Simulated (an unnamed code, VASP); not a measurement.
HgTe: VASP beside the unnamed code

```
Hg Te
1.0
    -2.90197    2.90197    1.58074
     2.90197   -2.90197    1.58074
     2.90197    2.90197   -1.58074
Hg Te
1 1
Direct
  0.25000 0.75000 0.50000
  0.00000 0.00000 0.00000
```

Alike in both runs: functional PBEsol; k mesh 16 × 16 × 16; occupations gaussian, width 0.1 eV; no spin polarisation.

The unnamed code relaxed the structure, and its values are those at the end. VASP's run is a single point on that final structure, the one shown.

|  | VASP | unnamed code |
| --- | --- | --- |
| version | VASP 6.6.1 | unnamed code |
| potentials or method | VASP PAW PBE potentials, release 64 (Hg, Te) | scalar-relativistic, plane waves, PAW |
| plane-wave cutoff (eV) | 520 | 420 |
| valence electrons in the cell | 18 | 36 |

|  | VASP | unnamed code | unnamed code less VASP |
| --- | --- | --- | --- |
| gap on the k mesh at the Fermi level (eV) | none | none | - |
| pressure (GPa) | 0.1 | 0.0 | -0.16 |

VASP's potentials were made for PBE, not for PBEsol. A gap of «none» marks a metal or a gap that the smearing closes. VASP's potentials hold 18 valence electrons a cell and the unnamed code's 36, so a difference there can come from the potentials and not from the codes.

Neither program's run includes spin-orbit coupling.

Run times:

|  | VASP | unnamed code |
| --- | --- | --- |
| wall time | not given | 221 s |
| run on | 1 core | 1 thread |
| processor | Intel Xeon Platinum 8488C (Sapphire Rapids) | Arm Neoverse V2 |
| launch command | `mpirun -np 1 vasp_std > vasp.out` | `dft run input.yaml --threads 1 --pin off --max-ram 2560MiB --backend cpu --events-out ev --progress --plain --runs-dir out` |

Each run was timed once on a shared host, so it is rough. The unnamed code's time covers its whole relaxation, of 5 steps. The unnamed code was a development build. These times show the scale of the cost.
